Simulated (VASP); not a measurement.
# MnO (Fm-3m) in VASP: further runs

The runs below take MnO through single point, with PBEsol.

Everything below comes from runs of VASP 6.6.1. Logs are shortened: lines on timing, memory, paths and dates and some standing lists are left out, and cuts for length are marked.

### 1 The cell of the first run

It takes space group Fm-3m (No. 225, cubic). Conventional cell: a = 4.158 Å, b = 4.158 Å, c = 4.158 Å, α = 90.00°, β = 90.00°, γ = 90.00°. Within 2.8 Å of Mn (site symmetry m-3m) lie 6 O at 2.08 Å. Within 2.8 Å of O (site symmetry m-3m) lie 6 Mn at 2.08 Å.

### 2 Single point, PBEsol, collinear spin, ferromagnetic start (8.99 Å³/atom)

INCAR

```
SYSTEM = MnO
  ALGO = Normal
  EDIFF = 1E-6
  ENCUT = 700
  GGA = PS
  GGA_COMPAT = .False.
  ISIF = 2
  ISMEAR = 0
  ISPIN = 2
  LASPH = .True.
  LCHARG = .True.
  LELF = .True.
  LMAXMIX = 4
  LORBIT = 11
  LREAL = .False.
  LVHAR = .True.
  LWAVE = .False.
  MAGMOM = 4.2 0.23
  NBANDS = 22
  NELM = 200
  PREC = Accurate
  SIGMA = 0.1
```

KPOINTS

```
k-points
0
Gamma
  16 16 16
  0 0 0
```

POSCAR

```
MnO
1.0
    0.0000000000      2.0789604527      2.0789604527
    2.0789604527      0.0000000000      2.0789604527
    2.0789604527      2.0789604527      0.0000000000
Mn O
1 1
Direct
    0.0000000000      0.0000000000      0.0000000000
    0.5000000000      0.5000000000      0.5000000000
```

Potentials or basis: VASP PAW PBE potentials, release 64 (Mn_sv, O).

The run is started by

```console
> cat potpaw_PBE.64/Mn_sv/POTCAR potpaw_PBE.64/O/POTCAR > POTCAR
> mpirun -np 1 vasp_std > vasp.out
```

OUTCAR:

```text
SYSTEM = MnO
   EDIFF = 1E-6
   ENCUT = 700
   GGA = PS
   ISIF = 2
   ISMEAR = 0
   ISPIN = 2
   LASPH = .True.
   LORBIT = 11
   LREAL = .False.
   NELM = 200
   PREC = Accurate

 ion  position               nearest neighbor table
   1  0.000  0.000  0.000-   2 2.08   2 2.08   2 2.08   2 2.08   2 2.08   2 2.08
   2  0.500  0.500  0.500-   1 2.08   1 2.08   1 2.08   1 2.08   1 2.08   1 2.08

  LATTYP: Found a face centered cubic cell.
 ALAT       =     4.1579209054

  Lattice vectors:

 A1 = (   0.0000000000,   2.0789604527,   2.0789604527)
 A2 = (   2.0789604527,   0.0000000000,   2.0789604527)
 A3 = (   2.0789604527,   2.0789604527,   0.0000000000)

Analysis of symmetry for initial positions (statically):
=====================================================================
 Subroutine PRICEL returns:
 Original cell was already a primitive cell.

 Routine SETGRP: Setting up the symmetry group for a
 face centered cubic supercell.

 Subroutine GETGRP returns: Found 48 space group operations
 (whereof 48 operations were pure point group operations)
 out of a pool of 48 trial point group operations.

The static configuration has the point symmetry O_h .

Analysis of symmetry for dynamics (positions and initial velocities):
=====================================================================
 Subroutine PRICEL returns:
 Original cell was already a primitive cell.

 Routine SETGRP: Setting up the symmetry group for a
 face centered cubic supercell.

 Subroutine GETGRP returns: Found 48 space group operations
 (whereof 48 operations were pure point group operations)
 out of a pool of 48 trial point group operations.

The dynamic configuration has the point symmetry O_h .

Analysis of structural, dynamic, and magnetic symmetry:
=====================================================================
 Subroutine PRICEL returns:
 Original cell was already a primitive cell.

 Routine SETGRP: Setting up the symmetry group for a
 face centered cubic supercell.

 Subroutine GETGRP returns: Found 48 space group operations
 (whereof 48 operations were pure point group operations)
 out of a pool of 48 trial point group operations.

The overall configuration has the point symmetry O_h .

 Subroutine INISYM returns: Found 48 space group operations
 (whereof 48 operations are pure point group operations),
 and found     1 'primitive' translations

----------------------------------------------------------------------------------------

                                     Primitive cell

  volume of cell :      17.9709

[... 107 lines left out ...]
     AMIX     =   0.40;   BMIX     =  1.00
     AMIX_MAG =   1.60;   BMIX_MAG =  1.00
  volume/ion in A,a.u.               =       8.99        60.64
  Fermi-wavevector in a.u.,A,eV,Ry     =   1.724348  3.258546 40.455259  2.973378
  Thomas-Fermi vector in A             =   2.800054
   LORBIT       =     11    0 simple, 1 ext, 2 COOP (PROOUT), +10 PAW based schemes
   GGA     = PS    functional components
   LHFCALC =     F    Hartree Fock is set to
   AEXX    =    0.0000 exact exchange contribution
   IVDW    =     0    specifies the selected vdW correction
   LEPSILON=     F    determine dielectric tensor
   LRPA    =     F    only Hartree local field effects (RPA)
 spin polarized calculation
 Gauss-broadening in eV      SIGMA  =   0.10
  energy-cutoff  :      700.00
  volume of cell :       17.97
 maximum number of plane-waves:       775
 NGX is ok and might be reduce to    28

 number of electron      20.9999992 magnetization       4.0194300

 Free energy of the ion-electron system (eV)
  ---------------------------------------------------
  ext. energy  EPLUGINS =         0.00000000
  ---------------------------------------------------
  free energy    TOTEN  =       -17.22007489 eV

  energy without entropy =      -17.21381984  energy(sigma->0) =      -17.21694736

 E-fermi :  12.2098     XC(G=0): -13.4028

 val. band max:       12.2088799901   @ k =   0.5000   0.1875   0.0000
 cond. band min:      12.2107885242   @ k =   0.3125   0.0000   0.0000
 fundamental gap:      0.0019085340
 Fermi energy:        12.2098012967

 spin component 1

 k-point     1 :       0.0000    0.0000    0.0000
  band No.  band energies     occupation
      1     -69.0194      1.00000
      2     -37.8579      1.00000
      3     -37.8579      1.00000
      4     -37.8579      1.00000
      5      -9.9620      1.00000
      6       7.3541      1.00000
[... 589 lines left out ...]
     21      36.8341      0.00000
     22      38.6527      0.00000

 [... further k-points ...]

 spin component 2

 k-point     1 :       0.0000    0.0000    0.0000
  band No.  band energies     occupation
      1     -64.9609      1.00000
      2     -33.8739      1.00000
      3     -33.8739      1.00000
      4     -33.8739      1.00000
      5      -9.5480      1.00000
      6       7.7137      1.00000
[... 589 lines left out ...]
     21      38.7482      0.00000
     22      40.2353      0.00000

 [... further k-points ...]
[... 5 lines left out ...]
  --------------------------------------------------------------------------------------
  -------------------------------------------------------------------------------------
  Total        2.0205055      2.0205055      2.0205055      0.0000000      0.0000000     -0.0000000
  in kB      180.1365952    180.1365952    180.1365952      0.0000000      0.0000000     -0.0000000
  external PRESSURE =     180.1365952 kB  Pullay stress =       0.0000000 kB

 VOLUME and BASIS-vectors are now :
 -----------------------------------------------------------------------------
  energy-cutoff  :      700.00
  volume of cell :       17.97
      direct lattice vectors                 reciprocal lattice vectors
     0.000000000  2.078960453  2.078960453    -0.240504815  0.240504815  0.240504815
     2.078960453  0.000000000  2.078960453     0.240504815 -0.240504815  0.240504815
     2.078960453  2.078960453  0.000000000     0.240504815  0.240504815 -0.240504815

 POSITION                                       TOTAL-FORCE (eV/Angst)
 -----------------------------------------------------------------------------------
      0.00000      0.00000      0.00000         0.000000      0.000000      0.000000
      2.07896      2.07896      2.07896        -0.000000     -0.000000     -0.000000
 -----------------------------------------------------------------------------------
    total drift:                                0.000000      0.000000      0.000000

  FREE ENERGIE OF THE ION-ELECTRON SYSTEM (eV)
  ---------------------------------------------------
  free  energy   TOTEN  =       -17.2200748856 eV

  energy  without entropy=      -17.2138198355  energy(sigma->0) =      -17.21694736

 total charge

# of ion       s       p       d       tot
------------------------------------------
    1        2.136   6.036   4.763  12.935
    2        1.556   3.469   0.000   5.025
--------------------------------------------------
tot          3.692   9.505   4.763  17.960

 magnetization (x)

# of ion       s       p       d       tot
------------------------------------------
    1        0.022   0.013   3.546   3.581
    2        0.033   0.118   0.000   0.152
--------------------------------------------------
tot          0.055   0.131   3.546   3.732
```

OSZICAR:

```text
N       E                     dE             d eps       ncg     rms          rms(c)
DAV:   1     0.304111393550E+03    0.30411E+03   -0.13078E+04 14004   0.154E+03
DAV:   2    -0.261251833067E+01   -0.30672E+03   -0.28796E+03 13054   0.470E+02
DAV:   3    -0.182477131408E+02   -0.15635E+02   -0.15300E+02 17422   0.125E+02
DAV:   4    -0.191527221885E+02   -0.90501E+00   -0.89899E+00 19808   0.241E+01
DAV:   5    -0.191606757961E+02   -0.79536E-02   -0.79531E-02 16186   0.237E+00    0.171E+01
DAV:   6    -0.174522599749E+02    0.17084E+01   -0.81682E+00 20696   0.457E+01    0.168E+01
DAV:   7    -0.172374970604E+02    0.21476E+00   -0.11075E+00 20592   0.208E+01    0.961E+00
DAV:   8    -0.172282888588E+02    0.92082E-02   -0.43617E-02 15850   0.192E+00    0.538E+00
DAV:   9    -0.172194577794E+02    0.88311E-02   -0.20917E-02 23086   0.193E+00    0.637E-01
DAV:  10    -0.172200866229E+02   -0.62884E-03   -0.18045E-03 19888   0.587E-01    0.156E-01
DAV:  11    -0.172200567162E+02    0.29907E-04   -0.22178E-04 18924   0.214E-01    0.625E-02
DAV:  12    -0.172200718867E+02   -0.15170E-04   -0.21568E-05 16566   0.581E-02    0.403E-02
DAV:  13    -0.172200740200E+02   -0.21333E-05   -0.21598E-06 13960   0.160E-02    0.160E-02
DAV:  14    -0.172200748856E+02   -0.86562E-06   -0.11108E-06 11802   0.133E-02
   1 F= -.17220075E+02 E0= -.17216947E+02  d E =-.625505E-02  mag=     4.0191
```

stdout:

```text
POSCAR found type information on POSCAR MnO
 POSCAR found :  2 types and       2 ions
 scaLAPACK will be used
 -----------------------------------------------------------------------------
|                                                                             |
|                                                                             |
|     You enforced a specific xc type in the INCAR file but a different       |
|     I HOPE YOU KNOW WHAT YOU ARE DOING!                                     |
|                                                                             |
 -----------------------------------------------------------------------------

 LDA part: xc-table for (Slater+PW92), standard interpolation
 POSCAR, INCAR and KPOINTS ok, starting setup
 FFT: planning ... GRIDC
 FFT: planning ... GRID_SOFT
 FFT: planning ... GRID
 WAVECAR not read
 entering main loop
```

Wall time 4.1 min (1 thread of Intel Xeon Platinum 8259CL at 2.50GHz (Skylake/Cascade Lake), shared host); peak memory 0.27 GiB.

What came out:

```yaml
Free_energy: -17.2201 eV
Pressure: 18.0 GPa
Net_moment: 4.02 μB per cell
Site_moments: Mn +3.58; O +0.15 μB
Valence_electrons_inside_the_program's_atomic_spheres: Mn 12.94; O 5.03
```

Caveat: the cell stands under pressure; the PAW data sets were made with another functional, which shifts forces and pressure a little; a cell with one magnetic atom can't hold antiferromagnetic order, which such compounds often take; semilocal functionals often make such compounds metallic where correlation or magnetic order opens a gap, which also shifts bond lengths. With open d or f shells a metallic result of PBEsol can be an artefact of self-interaction; +U or a hybrid may open a gap.

### 3 Single point, PBEsol, collinear spin, ferromagnetic start

This run uses another cell than the first one, of 10.99 Å³/atom.

INCAR

```
ALGO = Normal
EDIFF = 1E-6
ENCUT = 600
GGA = PS
GGA_COMPAT = False
ISIF = 2
ISMEAR = 0
ISPIN = 2
LASPH = True
LCHARG = True
LELF = True
LMAXMIX = 4
LORBIT = 11
LREAL = False
LVHAR = True
LWAVE = False
MAGMOM = 4 0
NBANDS = 20
NELM = 200
PREC = Accurate
SIGMA = 0.1
```

KPOINTS

```
k-points
0
Gamma
  8 8 8
```

POSCAR

```
MnO
1.0
    0.0000000000      2.2230000000      2.2230000000
    2.2230000000      0.0000000000      2.2230000000
    2.2230000000      2.2230000000      0.0000000000
Mn O
1 1
Direct
    0.0000000000      0.0000000000      0.0000000000
    0.5000000000      0.5000000000      0.5000000000
```

Potentials or basis: VASP PAW PBE potentials, release 64 (Mn_pv, O).

The run is started by

```console
> cat potpaw_PBE.64/Mn_pv/POTCAR potpaw_PBE.64/O/POTCAR > POTCAR
> mpirun -np 1 vasp_std > vasp.out
```

Run time: 35 s. Hardware: 1 thread of Intel Xeon 8481C, shared host; peak memory 0.18 GiB.

Results (log left out):

- Free energy: -17.2188 eV
- Pressure: -7.3 GPa
- Net moment: 4.74 μB per cell
- Site moments: Mn +4.30; O +0.20 μB
- Valence electrons inside the program's atomic spheres: Mn 11.36; O 4.95

Levels at points of the mesh, in eV from the Fermi level:
Spin up:
```
           k point  band 9  band 10  band 11  band 12  band 13  band 14  band 15  band 16
(0.00, 0.00, 0.00)   -3.14    -3.14    -2.62    -2.62    -0.54    13.84    16.25    16.25
(0.50, 0.00, 0.00)   -2.23    -1.79     0.29     0.29     3.40     7.73    11.79    11.79
(0.50, 0.50, 0.00)   -2.18    -1.95    -1.95    -1.83     4.98     7.78    10.34    13.59
```
Spin down:
```
           k point  band 5  band 6  band 7  band 8  band 9  band 10
(0.00, 0.00, 0.00)   -3.30   -3.30   -3.30    0.75    0.75     0.75
(0.50, 0.00, 0.00)   -7.36   -4.80   -4.80    1.95    2.00     2.00
(0.50, 0.50, 0.00)   -6.39   -4.29   -4.29   -0.85    1.99     2.20
```

Caveat: the cell stands under tension; the PAW data sets were made with another functional, which shifts forces and pressure a little; a cell with one magnetic atom can't hold antiferromagnetic order, which such compounds often take; semilocal functionals often make such compounds metallic where correlation or magnetic order opens a gap, which also shifts bond lengths. With open d or f shells a metallic result of PBEsol can be an artefact of self-interaction; +U or a hybrid may open a gap.
